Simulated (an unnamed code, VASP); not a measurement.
# One calculation of Mg3NiS4, two programs

The input INCAR:

```
SYSTEM = Mg3NiS4
PREC = Accurate
ENCUT = 600
EDIFF = 1E-6
ISMEAR = 0
SIGMA = 0.2
LREAL = .FALSE.
LASPH = .TRUE.
NELM = 120
ALGO = Normal
ISIF = 2
LWAVE = .FALSE.
LCHARG = .TRUE.
GGA = PE
LELF = .TRUE.
LVHAR = .TRUE.
NBANDS = 30
GGA_COMPAT = .FALSE.
```

File KPOINTS:

```
Automatic mesh
0
G
  6 6 6
  0 0 0
```

File POSCAR:

```
Mg3NiS4
1.0
    5.1324151876      0.0000000000      0.0000000000
    0.0000000000      5.1324151876      0.0000000000
   -2.5662075938     -2.5662075938      5.0734872000
Mg Ni S
3 1 4
Direct
    0.2500000000      0.7500000000      0.5000000000
    0.7500000000      0.2500000000      0.5000000000
    0.5000000000      0.5000000000      1.0000000000
    0.0000000000      0.0000000000      1.0000000000
    0.0000000000      0.5000000000      0.0000000000
    0.5000000000      0.0000000000      0.0000000000
    0.2304400497      0.2304400497      0.4608800994
    0.7695599503      0.7695599503      0.5391199006
```

Input for the unnamed code:

```yaml
crystal:
  lattice:
    - [5.1324151876, 0.0, 0.0]
    - [0.0, 5.1324151876, 0.0]
    - [-2.5662075938, -2.5662075938, 5.0734872]
  atoms:
    - { symbol: Mg, position: [0.25, 0.75, 0.5] }
    - { symbol: Mg, position: [0.75, 0.25, 0.5] }
    - { symbol: Mg, position: [0.5, 0.5, 1.0] }
    - { symbol: Ni, position: [0.0, 0.0, 1.0] }
    - { symbol: S, position: [0.0, 0.5, 0.0] }
    - { symbol: S, position: [0.5, 0.0, 0.0] }
    - { symbol: S, position: [0.2304400497, 0.2304400497, 0.4608800994] }
    - { symbol: S, position: [0.7695599503, 0.7695599503, 0.5391199006] }
basis:
  ecutwfc: 420
kpoints:
  mp_grid: { grid: [6, 6, 6] }
hamiltonian:
  xc: pbe
scf:
  occupations: { method: gaussian, width: 0.2 }
  lower_state_search: "off"
output:
  forces: true
  stress: true
  eigenvalues: true
```

Alike in both runs: task single point; functional PBE; k mesh 6 × 6 × 6; occupations gaussian, width 0.2 eV; no spin polarisation.

|  | VASP | unnamed code |
| --- | --- | --- |
| version | VASP 6.6.1 | unnamed code |
| potentials or method | VASP PAW PBE potentials, release 64 (Mg, Ni, S), cutoff 600 eV | scalar-relativistic, plane waves, PAW |
| valence electrons in the cell | 40 | 72 |

```csv
,VASP,unnamed code,unnamed code less VASP
gap on the k mesh at the Fermi level (eV),none,none,-
pressure (GPa),-0.2,0.0,+0.21
rms of the force components (eV/Å),0.008,0.001,-0.0068
```

Atom by atom the forces differ by 0.007 eV/Å (rms over components). A gap of «none» marks a metal or a gap that the smearing closes. VASP's potentials hold 40 valence electrons a cell and the unnamed code's 72, so a difference there can come from the potentials and not from the codes.

Cost of the runs:

- unnamed code: 19 s of wall time on 1 thread of an Intel Xeon at 2.5 GHz (Skylake/Cascade Lake), started by `dft run input.yaml --threads 1 --pin off --max-ram 2560MiB --backend cpu --events-out ev --progress --plain --runs-dir out`.

Each time is that of a single run on a shared host, so it is rough. A time includes anything else that the run computed. The unnamed code was a development build.
